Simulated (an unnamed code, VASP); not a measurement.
# One calculation of CdAg, two programs

The input INCAR:

```
SYSTEM = CdAg
  PREC = Accurate
  ENCUT = 500
  EDIFF = 1E-6
  ISMEAR = 0
  SIGMA = 0.1
  LREAL = .False.
  LASPH = .True.
  NELM = 120
  ALGO = Normal
  ISIF = 2
  LWAVE = .False.
  LCHARG = .False.
  GGA = PE
  NBANDS = 18
  GGA_COMPAT = .False.
```

File KPOINTS:

```
regular mesh
0
Gamma
  6 6 6
  0 0 0
```

File POSCAR:

```
CdAg
1.0
    0.0000000000      2.6194157800      2.6194157800
    2.6194157800      0.0000000000      2.6194157800
    2.6194157800      2.6194157800      0.0000000000
Cd Ag
1 1
Direct
    0.7500000000      0.7500000000      0.7500000000
    0.0000000000      0.0000000000      0.0000000000
```

Input for the unnamed code:

```yaml
crystal:
  lattice:
    - [0.0, 2.61941578, 2.61941578]
    - [2.61941578, 0.0, 2.61941578]
    - [2.61941578, 2.61941578, 0.0]
  atoms:
    - { symbol: Cd, position: [0.75, 0.75, 0.75] }
    - { symbol: Ag, position: [0.0, 0.0, 0.0] }
basis:
  ecutwfc: 420
kpoints:
  mp_grid: { grid: [6, 6, 6] }
hamiltonian:
  xc: pbe
scf:
  occupations: { method: gaussian, width: 0.1 }
  lower_state_search: "off"
output:
  forces: true
  stress: true
  eigenvalues: true
```

Alike in both runs: task single point; functional PBE; k mesh 6 × 6 × 6; occupations gaussian, width 0.1 eV; no spin polarisation.

|  | VASP | unnamed code |
| --- | --- | --- |
| version | VASP 6.6.1 | unnamed code |
| potentials or method | VASP PAW PBE potentials, release 64 (Cd, Ag) | scalar-relativistic, plane waves, PAW |
| plane-wave cutoff (eV) | 500 | 420 |
| valence electrons in the cell | 23 | 39 |

|  | VASP | unnamed code | unnamed code less VASP |
| --- | --- | --- | --- |
| gap on the k mesh at the Fermi level (eV) | none | none | - |
| pressure (GPa) | 78.0 | 75.9 | -2.08 |

A gap of «none» marks a metal or a gap that the smearing closes. Both programs put the cell under a high pressure, so it lies far from rest at this level. The functional is the same, so the differences come from potentials, cutoffs and numerics. VASP's potentials hold 23 valence electrons a cell and the unnamed code's 39, so a difference there can come from the potentials and not from the codes.

How long it took:

|  | unnamed code | VASP |
| --- | --- | --- |
| wall time | 2.9 s | not given |
| run on | 1 thread | 1 core |
| processor | Arm Neoverse N1 | Intel Xeon 8481C |
| launch command | `dft run input.yaml --threads 1 --pin off --max-ram 2560MiB --backend cpu --events-out ev --progress --plain --runs-dir out` | `mpirun -np 1 vasp_std > vasp.out` |

Each run was timed once on a host shared with other jobs, which can slow it. A run may also have computed things that aren't shown. The unnamed code was a development build.
